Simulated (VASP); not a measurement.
# Na2I (Fm-3m) in VASP: a series of runs

Runs on Na2I. Level: PBEsol. Tasks: single point, relaxation of cell and atoms.

All numbers are computed with VASP 6.6.1; they aren't measurements. Logs are shortened: lines on timing, memory, paths and dates and some standing lists are left out, and cuts for length are marked.

### Step 1. The cell of the first run

It takes space group Fm-3m (No. 225, cubic). The conventional cell has a = 7.784 Å, b = 7.784 Å, c = 7.784 Å, α = 90.00°, β = 90.00°, γ = 90.00°. Within 4.4 Å of Na (site symmetry -43m) lie 4 I at 3.37 Å and 6 Na at 3.89 Å. Within 4.4 Å of I (site symmetry m-3m) lie 8 Na at 3.37 Å.

### Step 2. Single point, PBEsol

INCAR reads:

```
SYSTEM = Na2I
PREC = Accurate
ENCUT = 520
EDIFF = 1E-6
ISMEAR = 0
SIGMA = 0.1
LREAL = .FALSE.
LASPH = .TRUE.
NELM = 100
ALGO = Normal
ISIF = 2
LWAVE = .FALSE.
LCHARG = .FALSE.
GGA = PS
NBANDS = 18
```

KPOINTS reads:

```
regular mesh
0
G
  10 10 10
  0 0 0
```

POSCAR reads:

```
Na2I
1.0
    0.0000000000      3.8919776065      3.8919776065
    3.8919776065      0.0000000000      3.8919776065
    3.8919776065      3.8919776065      0.0000000000
Na I
2 1
Direct
    0.2500000000      0.2500000000      0.2500000000
    0.7500000000      0.7500000000      0.7500000000
    0.0000000000      0.0000000000      0.0000000000
```

Potentials or basis: VASP PAW PBE potentials, release 64 (Na_pv, I).

Started as:

```sh
cat potpaw_PBE.64/Na_pv/POTCAR potpaw_PBE.64/I/POTCAR > POTCAR
mpirun -np 1 vasp_std > vasp.out
```

OUTCAR:

```text
SYSTEM = Na2I
   PREC = Accurate
   ENCUT = 520
   EDIFF = 1E-6
   ISMEAR = 0
   LREAL = .FALSE.
   LASPH = .TRUE.
   NELM = 100
   ISIF = 2
   GGA = PS

 ion  position               nearest neighbor table
   1  0.250  0.250  0.250-
   2  0.750  0.750  0.750-
   3  0.000  0.000  0.000-

  LATTYP: Found a face centered cubic cell.
 ALAT       =     7.7839552130

  Lattice vectors:

 A1 = (   0.0000000000,   3.8919776065,   3.8919776065)
 A2 = (   3.8919776065,   0.0000000000,   3.8919776065)
 A3 = (   3.8919776065,   3.8919776065,   0.0000000000)

Analysis of symmetry for initial positions (statically):
=====================================================================
 Subroutine PRICEL returns:
 Original cell was already a primitive cell.

 Routine SETGRP: Setting up the symmetry group for a
 face centered cubic supercell.

 Subroutine GETGRP returns: Found 48 space group operations
 (whereof 48 operations were pure point group operations)
 out of a pool of 48 trial point group operations.

The static configuration has the point symmetry O_h .

Analysis of symmetry for dynamics (positions and initial velocities):
=====================================================================
 Subroutine PRICEL returns:
 Original cell was already a primitive cell.

 Routine SETGRP: Setting up the symmetry group for a
 face centered cubic supercell.

 Subroutine GETGRP returns: Found 48 space group operations
 (whereof 48 operations were pure point group operations)
 out of a pool of 48 trial point group operations.

The dynamic configuration has the point symmetry O_h .

 Subroutine INISYM returns: Found 48 space group operations
 (whereof 48 operations are pure point group operations),
 and found     1 'primitive' translations

----------------------------------------------------------------------------------------

                                     Primitive cell

  volume of cell :     117.9074

  direct lattice vectors                    reciprocal lattice vectors
     0.000000000  3.891977606  3.891977606    -0.128469393  0.128469393  0.128469393
     3.891977606  0.000000000  3.891977606     0.128469393 -0.128469393  0.128469393
     3.891977606  3.891977606  0.000000000     0.128469393  0.128469393 -0.128469393

  length of vectors
     5.504087516  5.504087516  5.504087516     0.222515516  0.222515516  0.222515516

  position of ions in fractional coordinates (direct lattice)
     0.250000000  0.250000000  0.250000000
     0.750000000  0.750000000  0.750000000
     0.000000000  0.000000000  0.000000000

  ion indices of the primitive-cell ions
   primitive index   ion index
                 1           1
                 2           2
                 3           3

----------------------------------------------------------------------------------------

 KPOINTS: regular mesh

Automatic generation of k-mesh.
 Grid dimensions read from file:
 generate k-points for:   10   10   10

 Generating k-lattice:

  Cartesian coordinates                     Fractional coordinates (reciprocal lattice)
    -0.012846939  0.012846939  0.012846939     0.100000000  0.000000000  0.000000000
     0.012846939 -0.012846939  0.012846939     0.000000000  0.100000000  0.000000000
     0.012846939  0.012846939 -0.012846939     0.000000000  0.000000000  0.100000000

  Length of vectors
     0.022251552  0.022251552  0.022251552

  Shift w.r.t. Gamma in fractional coordinates (k-lattice)
     0.000000000  0.000000000  0.000000000

 Subroutine IBZKPT returns following result:
 ===========================================

 Found     47 irreducible k-points:

 Following reciprocal coordinates:
            Coordinates               Weight
  0.000000  0.000000  0.000000      1.000000
  0.100000  0.000000  0.000000      8.000000
  0.200000  0.000000  0.000000      8.000000
  0.300000  0.000000  0.000000      8.000000
  0.400000  0.000000  0.000000      8.000000
  0.500000  0.000000  0.000000      4.000000
[... 16 lines left out ...]
  0.300000  0.300000  0.000000      6.000000
  0.400000  0.300000  0.000000     24.000000
 [... further k-points ...]
   k-points           NKPTS =     47   k-points in BZ     NKDIM =     47   number of bands    NBANDS=     18
   number of dos      NEDOS =    301   number of ions     NIONS =      3
   total plane-waves  NPLWV =  74088
   dimension x,y,z NGX =    42 NGY =   42 NGZ =   42
   dimension x,y,z NGXF=    84 NGYF=   84 NGZF=   84
   ions per type =               2   1
   NGX,Y,Z   is equivalent  to a cutoff of  12.69, 12.69, 12.69 a.u.
   NGXF,Y,Z  is equivalent  to a cutoff of  25.37, 25.37, 25.37 a.u.
 SYSTEM =  Na2I
   PREC   = accura    normal or accurate (medium, high low for compatibility)
   ISTART =      0    job   : 0-new  1-cont  2-samecut
   ICHARG =      2    charge: 1-file 2-atom 10-const
   ISPIN  =      1    spin polarized calculation?
   LNONCOLLINEAR =      F non collinear calculations
   LSORBIT =      F    spin-orbit coupling
   LASPH  =      T    aspherical Exc in radial PAW
   ENCUT  =  520.0 eV  38.22 Ry    6.18 a.u.  10.23 10.23 10.23*2*pi/ulx,y,z
   NELM   =    100;   NELMIN=  2; NELMDL= -5     # of ELM steps
   EDIFF  = 0.1E-05   stopping-criterion for ELM
   LREAL  =      F    real-space projection
   EDIFFG = 0.1E-04   stopping-criterion for IOM
   NSW    =      0    number of steps for IOM
   IBRION =     -1    ionic relax: 0-MD 1-quasi-New 2-CG
   NFREE  =      0    steps in history (QN), initial steepest desc. (CG)
   ISIF   =      2    stress and relaxation
   ISYM   =      2    0-nonsym 1-usesym 2-fastsym
   POTIM  = 0.5000    time-step for ionic-motion
   TEBEG  =    0.0;   TEEND  =   0.0 temperature during run
   PSTRESS=    0.0 pullay stress
   NELECT =      21.0000    total number of electrons
   NUPDOWN=      -1.0000    fix difference up-down
   EMIN   =  10.00;   EMAX   =-10.00  energy-range for DOS
   EFERMI =   0.00;   METHOD = LEGACY
   ISMEAR =     0;   SIGMA  =   0.10  broadening in eV -4-tet -1-fermi 0-gaus
   EFERMI_NEDOS =   21; number of points for ismear=-14 and -15
   IALGO  =     38    algorithm
   IMIX   =      4    mixing-type and parameters
     AMIX     =   0.40;   BMIX     =  1.00
     AMIX_MAG =   1.60;   BMIX_MAG =  1.00
  volume/ion in A,a.u.               =      39.30       265.23
  Fermi-wavevector in a.u.,A,eV,Ry     =   0.921088  1.740603 11.543215  0.848402
  Thomas-Fermi vector in A             =   2.046465
   LORBIT       =      0    0 simple, 1 ext, 2 COOP (PROOUT), +10 PAW based schemes
   GGA     = PS    functional components
   LHFCALC =     F    Hartree Fock is set to
   AEXX    =    0.0000 exact exchange contribution
   IVDW    =     0    specifies the selected vdW correction
   LEPSILON=     F    determine dielectric tensor
   LRPA    =     F    only Hartree local field effects (RPA)
 non-spin polarized calculation
 Gauss-broadening in eV      SIGMA  =   0.10
  energy-cutoff  :      520.00
  volume of cell :      117.91
 maximum number of plane-waves:      3218
 NGX is ok and might be reduce to    42
   NGX = 21   NGY = 21   NGZ = 21

 number of electron      21.0000019 magnetization

 Free energy of the ion-electron system (eV)
  ---------------------------------------------------
  ext. energy  EPLUGINS =         0.00000000
  ---------------------------------------------------
  free energy    TOTEN  =        -6.29377045 eV

  energy without entropy =       -6.28514483  energy(sigma->0) =       -6.28945764

 E-fermi :   2.7263     XC(G=0):  -6.9657

 val. band max:        2.7216255668   @ k =  -0.4000   0.5000   0.1000
 cond. band min:       2.7267667024   @ k =   0.5000   0.4000   0.1000
 fundamental gap:      0.0051411356
 Fermi energy:         2.7263173098

 k-point     1 :       0.0000    0.0000    0.0000
  band No.  band energies     occupation
      1     -23.2091      2.00000
      2     -23.2091      2.00000
      3     -23.2091      2.00000
      4     -23.1994      2.00000
      5     -23.1994      2.00000
      6     -23.1994      2.00000
[... 10 lines left out ...]
     17       7.5791      0.00000
     18       7.7870      0.00000

 k-point     2 :       0.1000    0.0000    0.0000
  band No.  band energies     occupation
      1     -23.2089      2.00000
      2     -23.2089      2.00000
      3     -23.2089      2.00000
      4     -23.1998      2.00000
      5     -23.1997      2.00000
      6     -23.1997      2.00000
[... 10 lines left out ...]
     17       7.4909      0.00000
     18       7.9413      0.00000

 k-point     3 :       0.2000    0.0000    0.0000
  band No.  band energies     occupation
      1     -23.2084      2.00000
      2     -23.2082      2.00000
      3     -23.2082      2.00000
      4     -23.2006      2.00000
      5     -23.2004      2.00000
      6     -23.2004      2.00000
[... 10 lines left out ...]
     17       7.0525      0.00000
     18       8.7868      0.00000

 k-point     4 :       0.3000    0.0000    0.0000
  band No.  band energies     occupation
      1     -23.2075      2.00000
      2     -23.2072      2.00000
      3     -23.2072      2.00000
      4     -23.2019      2.00000
      5     -23.2015      2.00000
      6     -23.2015      2.00000
[... 10 lines left out ...]
     17       6.7818      0.00000
     18       9.8119      0.00000

 k-point     5 :       0.4000    0.0000    0.0000
  band No.  band energies     occupation
      1     -23.2063      2.00000
      2     -23.2058      2.00000
      3     -23.2058      2.00000
      4     -23.2033      2.00000
      5     -23.2029      2.00000
      6     -23.2028      2.00000
[... 10 lines left out ...]
     17       7.1207      0.00000
     18       8.7121      0.00000

 k-point     6 :       0.5000    0.0000    0.0000
  band No.  band energies     occupation
      1     -23.2053      2.00000
      2     -23.2045      2.00000
      3     -23.2045      2.00000
      4     -23.2045      2.00000
      5     -23.2042      2.00000
      6     -23.2042      2.00000
[... 10 lines left out ...]
     17       7.9163      0.00000
     18       8.0980      0.00000

 k-point     7 :       0.1000    0.1000    0.0000
  band No.  band energies     occupation
      1     -23.2092      2.00000
      2     -23.2092      2.00000
      3     -23.2080      2.00000
      4     -23.2007      2.00000
      5     -23.1993      2.00000
      6     -23.1993      2.00000
[... 10 lines left out ...]
     17       7.9663      0.00000
     18       7.9696      0.00000

 k-point     8 :       0.2000    0.1000    0.0000
  band No.  band energies     occupation
      1     -23.2092      2.00000
      2     -23.2091      2.00000
      3     -23.2067      2.00000
      4     -23.2021      2.00000
      5     -23.1995      2.00000
      6     -23.1995      2.00000
[... 10 lines left out ...]
     17       7.6017      0.00000
     18       8.5498      0.00000
[... 229 lines left out ...]
     17       8.1124      0.00000
     18       8.2950      0.00000

 k-point    20 :      -0.4000    0.2000    0.0000
  band No.  band energies     occupation
      1     -23.2101      2.00000
      2     -23.2070      2.00000
      3     -23.2066      2.00000
      4     -23.2024      2.00000
      5     -23.2021      2.00000
      6     -23.1991      2.00000
[... 10 lines left out ...]
     17       8.0817      0.00000
     18       8.7011      0.00000

 k-point    21 :      -0.3000    0.2000    0.0000
  band No.  band energies     occupation
      1     -23.2105      2.00000
      2     -23.2054      2.00000
      3     -23.2050      2.00000
      4     -23.2040      2.00000
      5     -23.2037      2.00000
      6     -23.1986      2.00000
[... 10 lines left out ...]
     17       8.0422      0.00000
     18       8.4338      0.00000

 k-point    22 :      -0.2000    0.2000    0.0000
  band No.  band energies     occupation
      1     -23.2102      2.00000
      2     -23.2056      2.00000
      3     -23.2053      2.00000
      4     -23.2037      2.00000
      5     -23.2033      2.00000
      6     -23.1987      2.00000
[... 10 lines left out ...]
     17       8.0120      0.00000
     18       8.4424      0.00000

 k-point    23 :       0.3000    0.3000    0.0000
  band No.  band energies     occupation
      1     -23.2101      2.00000
      2     -23.2101      2.00000
      3     -23.2081      2.00000
      4     -23.2014      2.00000
      5     -23.1987      2.00000
      6     -23.1987      2.00000
[... 10 lines left out ...]
     17       8.7874      0.00000
     18       9.1635      0.00000

 k-point    24 :       0.4000    0.3000    0.0000
  band No.  band energies     occupation
      1     -23.2101      2.00000
      2     -23.2100      2.00000
      3     -23.2098      2.00000
      4     -23.1998      2.00000
      5     -23.1988      2.00000
      6     -23.1988      2.00000
[... 10 lines left out ...]
     17       8.2758      0.00000
     18       8.9416      0.00000

 [... further k-points ...]

------------------------ aborting loop because EDIFF is reached ----------------------------------------

  FORCE on cell =-STRESS in cart. coord.  units (eV):
  Direction    XX          YY          ZZ          XY          YZ          ZX
  --------------------------------------------------------------------------------------
  -------------------------------------------------------------------------------------
  Total        0.0816415      0.0816415      0.0816415     -0.0000000     -0.0000000     -0.0000000
  in kB        1.1093801      1.1093801      1.1093801     -0.0000000     -0.0000000     -0.0000000
  external PRESSURE =       1.1093801 kB  Pullay stress =       0.0000000 kB

 VOLUME and BASIS-vectors are now :
 -----------------------------------------------------------------------------
  energy-cutoff  :      520.00
  volume of cell :      117.91
      direct lattice vectors                 reciprocal lattice vectors
     0.000000000  3.891977606  3.891977606    -0.128469393  0.128469393  0.128469393
     3.891977606  0.000000000  3.891977606     0.128469393 -0.128469393  0.128469393
     3.891977606  3.891977606  0.000000000     0.128469393  0.128469393 -0.128469393

 POSITION                                       TOTAL-FORCE (eV/Angst)
 -----------------------------------------------------------------------------------
      1.94599      1.94599      1.94599         0.000000      0.000000      0.000000
      5.83797      5.83797      5.83797         0.000000     -0.000000     -0.000000
      0.00000      0.00000      0.00000        -0.000000      0.000000      0.000000
 -----------------------------------------------------------------------------------
    total drift:                               -0.000000     -0.000000      0.000000

  FREE ENERGIE OF THE ION-ELECTRON SYSTEM (eV)
  ---------------------------------------------------
  free  energy   TOTEN  =        -6.2937704543 eV

  energy  without entropy=       -6.2851448301  energy(sigma->0) =       -6.28945764
```

Run time: 81 s. Hardware: 1 thread of Intel Xeon Platinum 8259CL at 2.50GHz (Skylake/Cascade Lake), shared host; peak memory 0.3 GiB.

What came out:

```yaml
Free_energy: -6.2938 eV
Pressure: 0.1 GPa
Band_gap_on_the_k_mesh: zero (an odd number of electrons rules out a gap without spin polarisation)
```

Caveat: the PAW data sets were made with another functional, which shifts forces and pressure a little; spin-orbit coupling is left out, which moves the levels of the heavy elements.

(Part 1 of 2 ends here.)
